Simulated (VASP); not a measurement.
# CaB2 (I4_1/amd) in VASP: single point with PBE

Aim: the single point of CaB2 with PBE.

Everything below comes from runs of VASP 6.6.1. Logs are shortened: lines on timing, memory, paths and dates and some standing lists are left out, and cuts for length are marked.

## Step 1: The cell of the first run

Symmetry: I4_1/amd, No. 141, tetragonal system. Conventional cell: a = 3.510 Å, b = 3.510 Å, c = 12.152 Å, α = 90.00°, β = 90.00°, γ = 90.00°. Within 3.6 Å of Ca (site symmetry -4m2) lie 12 B at 2.68 Å and 8 Ca at 3.51 Å. Within 2.7 Å of B (site symmetry 2mm) lie 3 B at 2.02 to 2.03 Å and 6 Ca at 2.68 Å.

## Step 2: Single point, PBE

File INCAR:

```
SYSTEM = CaB2
ALGO = Normal
EDIFF = 1E-6
ENCUT = 500
GGA = PE
GGA_COMPAT = .FALSE.
ISIF = 2
ISMEAR = -1
LASPH = .TRUE.
LCHARG = .FALSE.
LREAL = .FALSE.
LWAVE = .FALSE.
NBANDS = 25
NELM = 120
PREC = Accurate
SIGMA = 0.1
```

File KPOINTS:

```
k-points
0
G
  10 10 10
  0 0 0
```

File POSCAR:

```
CaB2
1.0
    0.0000000000      3.5100720000      0.0000000000
    3.5100720000      0.0000000000      0.0000000000
    1.7550360000      1.7550360000     -6.0759760000
Ca B
2 4
Direct
    0.0000000000      0.0000000000      0.0000000000
    0.7500000000      0.2500000000      0.5000000000
    0.4170000000      0.4170000000      0.1660000000
    0.1670000000      0.6670000000      0.6660000000
    0.3330000000      0.8330000000      0.3340000000
    0.5830000000      0.5830000000      0.8340000000
```

Potentials or basis: VASP PAW PBE potentials, release 64 (Ca_sv, B).

On the command line:

```console
> cat potpaw_PBE.64/Ca_sv/POTCAR potpaw_PBE.64/B/POTCAR > POTCAR
> mpirun -np 1 vasp_std > vasp.out
```

OUTCAR:

```text
SYSTEM = CaB2
   EDIFF = 1E-6
   ENCUT = 500
   GGA = PE
   ISIF = 2
   ISMEAR = -1
   LASPH = .TRUE.
   LREAL = .FALSE.
   NELM = 120
   PREC = Accurate

 ion  position               nearest neighbor table
   1  0.000  0.000  0.000-
   2  0.750  0.250  0.500-
   3  0.417  0.417  0.166-   6 2.02   5 2.03   5 2.03
   4  0.167  0.667  0.666-   5 2.02   6 2.03   6 2.03
   5  0.333  0.833  0.334-   4 2.02   3 2.03   3 2.03
   6  0.583  0.583  0.834-   3 2.02   4 2.03   4 2.03

  LATTYP: Found a body centered tetragonal cell.
 ALAT       =     3.5100720000
 C/A-ratio  =     3.4620235710

  Lattice vectors:

 A1 = (  -1.7550360000,   1.7550360000,   6.0759760000)
 A2 = (   1.7550360000,  -1.7550360000,   6.0759760000)
 A3 = (   1.7550360000,   1.7550360000,  -6.0759760000)

Analysis of symmetry for initial positions (statically):
=====================================================================
 Subroutine PRICEL returns:
 Original cell was already a primitive cell.

 Routine SETGRP: Setting up the symmetry group for a
 body centered tetragonal supercell.

 Subroutine GETGRP returns: Found 16 space group operations
 (whereof  8 operations were pure point group operations)
 out of a pool of 16 trial point group operations.

The static configuration has the point symmetry D_2d.
 The point group associated with its full space group is D_4h.

Analysis of symmetry for dynamics (positions and initial velocities):
=====================================================================
 Subroutine PRICEL returns:
 Original cell was already a primitive cell.

 Routine SETGRP: Setting up the symmetry group for a
 body centered tetragonal supercell.

 Subroutine GETGRP returns: Found 16 space group operations
 (whereof  8 operations were pure point group operations)
 out of a pool of 16 trial point group operations.

The dynamic configuration has the point symmetry D_2d.
 The point group associated with its full space group is D_4h.

 Subroutine INISYM returns: Found 16 space group operations
 (whereof  8 operations are pure point group operations),
 and found     1 'primitive' translations

----------------------------------------------------------------------------------------

                                     Primitive cell
[... 92 lines left out ...]
   ICHARG =      2    charge: 1-file 2-atom 10-const
   ISPIN  =      1    spin polarized calculation?
   LNONCOLLINEAR =      F non collinear calculations
   LSORBIT =      F    spin-orbit coupling
   LASPH  =      T    aspherical Exc in radial PAW
   ENCUT  =  500.0 eV  36.75 Ry    6.06 a.u.   6.40  6.40 11.97*2*pi/ulx,y,z
   NELM   =    120;   NELMIN=  2; NELMDL= -5     # of ELM steps
   EDIFF  = 0.1E-05   stopping-criterion for ELM
   LREAL  =      F    real-space projection
   EDIFFG = 0.1E-04   stopping-criterion for IOM
   NSW    =      0    number of steps for IOM
   IBRION =     -1    ionic relax: 0-MD 1-quasi-New 2-CG
   NFREE  =      0    steps in history (QN), initial steepest desc. (CG)
   ISIF   =      2    stress and relaxation
   ISYM   =      2    0-nonsym 1-usesym 2-fastsym
   POTIM  = 0.5000    time-step for ionic-motion
   TEBEG  =    0.0;   TEEND  =   0.0 temperature during run
   PSTRESS=    0.0 pullay stress
   NELECT =      32.0000    total number of electrons
   NUPDOWN=      -1.0000    fix difference up-down
   EMIN   =  10.00;   EMAX   =-10.00  energy-range for DOS
   EFERMI =   0.00;   METHOD = LEGACY
   ISMEAR =    -1;   SIGMA  =   0.10  broadening in eV -4-tet -1-fermi 0-gaus
   EFERMI_NEDOS =   21; number of points for ismear=-14 and -15
   IALGO  =     38    algorithm
   IMIX   =      4    mixing-type and parameters
     AMIX     =   0.40;   BMIX     =  1.00
     AMIX_MAG =   1.60;   BMIX_MAG =  1.00
  volume/ion in A,a.u.               =      12.48        84.20
  Fermi-wavevector in a.u.,A,eV,Ry     =   1.233224  2.330456 20.692319  1.520843
  Thomas-Fermi vector in A             =   2.367963
   LORBIT       =      0    0 simple, 1 ext, 2 COOP (PROOUT), +10 PAW based schemes
   GGA     = PE    functional components
   LHFCALC =     F    Hartree Fock is set to
   AEXX    =    0.0000 exact exchange contribution
   IVDW    =     0    specifies the selected vdW correction
   LEPSILON=     F    determine dielectric tensor
   LRPA    =     F    only Hartree local field effects (RPA)
 non-spin polarized calculation
  energy-cutoff  :      500.00
  volume of cell :       74.86
 maximum number of plane-waves:      1928
 NGX is ok and might be reduce to    28

 number of electron      31.9999997 magnetization

 Free energy of the ion-electron system (eV)
  ---------------------------------------------------
  ext. energy  EPLUGINS =         0.00000000
  ---------------------------------------------------
  free energy    TOTEN  =       -29.63967764 eV

  energy without entropy =      -29.55514446  energy(sigma->0) =      -29.59741105

 E-fermi :   4.4563     XC(G=0): -10.8044

 val. band max:        4.4485734493   @ k =  -0.3000  -0.4000   0.1000
 cond. band min:       4.4565071071   @ k =  -0.2000   0.0000   0.1000
 fundamental gap:      0.0079336578
 Fermi energy:         4.4563179742

 k-point     1 :       0.0000    0.0000    0.0000
  band No.  band energies     occupation
      1     -34.6167      2.00000
      2     -34.5691      2.00000
      3     -15.9904      2.00000
      4     -15.6495      2.00000
      5     -15.6495      2.00000
      6     -15.6382      2.00000
[... 661 lines left out ...]
     24      11.4071      0.00000
     25      11.5894      0.00000

 [... further k-points ...]
[... 5 lines left out ...]
  --------------------------------------------------------------------------------------
  -------------------------------------------------------------------------------------
  Total        0.8864734      0.8864734     -5.3568692      0.0000000      0.0000000      0.0000000
  in kB       18.9726584     18.9726584   -114.6498596      0.0000000      0.0000000      0.0000000
  external PRESSURE =     -25.5681809 kB  Pullay stress =       0.0000000 kB

 VOLUME and BASIS-vectors are now :
 -----------------------------------------------------------------------------
  energy-cutoff  :      500.00
  volume of cell :       74.86
      direct lattice vectors                 reciprocal lattice vectors
     0.000000000  3.510072000  0.000000000     0.000000000  0.284894441  0.082291306
     3.510072000  0.000000000  0.000000000     0.284894441  0.000000000  0.082291306
     1.755036000  1.755036000 -6.075976000     0.000000000  0.000000000 -0.164582612

 POSITION                                       TOTAL-FORCE (eV/Angst)
 -----------------------------------------------------------------------------------
      0.00000      0.00000      0.00000         0.000000      0.000000      0.000000
      1.75504      3.51007     -3.03799        -0.000000     -0.000000      0.000000
      1.75504      1.75504     -1.00861        -0.000000     -0.000000     -0.386861
      3.51007      1.75504     -4.04660        -0.000000     -0.000000     -0.386861
      3.51007      1.75504     -2.02938         0.000000      0.000000      0.386861
      3.51007      3.51007     -5.06736         0.000000      0.000000      0.386861
 -----------------------------------------------------------------------------------
    total drift:                               -0.000000      0.000000      0.000000

  FREE ENERGIE OF THE ION-ELECTRON SYSTEM (eV)
  ---------------------------------------------------
  free  energy   TOTEN  =       -29.6396776384 eV

  energy  without entropy=      -29.5551444647  energy(sigma->0) =      -29.59741105
```

OSZICAR:

```text
N       E                     dE             d eps       ncg     rms          rms(c)
DAV:   1     0.230217803390E+03    0.23022E+03   -0.14863E+04  5100   0.121E+03
DAV:   2    -0.163194211809E+02   -0.24654E+03   -0.23752E+03  5429   0.331E+02
DAV:   3    -0.296110520769E+02   -0.13292E+02   -0.12967E+02  8736   0.675E+01
DAV:   4    -0.303137943485E+02   -0.70274E+00   -0.70124E+00  7696   0.120E+01
DAV:   5    -0.303281820688E+02   -0.14388E-01   -0.14385E-01  7941   0.163E+00    0.604E+00
DAV:   6    -0.297782999246E+02    0.54988E+00   -0.60554E-01  6634   0.338E+00    0.342E+00
DAV:   7    -0.296417310414E+02    0.13657E+00   -0.52864E-01  7790   0.307E+00    0.591E-01
DAV:   8    -0.296397706115E+02    0.19604E-02   -0.61396E-02  6729   0.143E+00    0.204E-01
DAV:   9    -0.296396342683E+02    0.13634E-03   -0.40673E-03  8197   0.372E-01    0.896E-02
DAV:  10    -0.296396886379E+02   -0.54370E-04   -0.43909E-04  7625   0.110E-01    0.392E-02
DAV:  11    -0.296396762576E+02    0.12380E-04   -0.64426E-05  7022   0.579E-02    0.120E-02
DAV:  12    -0.296396779865E+02   -0.17289E-05   -0.14485E-05  7737   0.257E-02    0.384E-03
DAV:  13    -0.296396776384E+02    0.34810E-06   -0.19250E-06  5558   0.861E-03
   1 F= -.29639678E+02 E0= -.29597411E+02  d E =-.845332E-01
```

Run time: 2.4 min. Hardware: 1 thread of Intel Xeon (Emerald Rapids), shared host; peak memory 0.29 GiB.

What came out:

- Free energy: -29.6397 eV
- Pressure: -2.6 GPa
- Largest force: 0.387 eV/Å
- Band gap on the k mesh: zero (bands 16 and 17 overlap by 1.35 eV)

Forces on the atoms (eV/Å):
```
Ca   0.000  0.000  0.000
Ca   0.000  0.000  0.000
B    0.000  0.000 -0.387
B    0.000  0.000 -0.387
B    0.000  0.000  0.387
B    0.000  0.000  0.387
```

Levels at points of the mesh, in eV from the Fermi level:
```csv
k point,band 12,band 13,band 14,band 15,band 16,band 17,band 18,band 19,band 20,band 21
"(0.00, 0.00, 0.00)",-1.31,-1.31,-0.79,-0.20,-0.20,0.87,2.02,3.70,4.24,4.86
"(0.50, 0.00, 0.00)",-4.15,-2.22,-2.07,-1.72,0.61,0.88,2.05,2.12,3.86,4.64
"(0.50, 0.50, 0.00)",-5.07,-2.55,-2.55,-1.33,-1.33,-0.69,-0.69,4.87,4.87,6.93
"(0.00, 0.00, 0.50)",-3.51,-1.29,-1.29,-0.17,-0.17,1.03,1.03,4.08,4.08,5.69
```

Caveat: the stress differs along the axes, from -11 to 2 GPa.
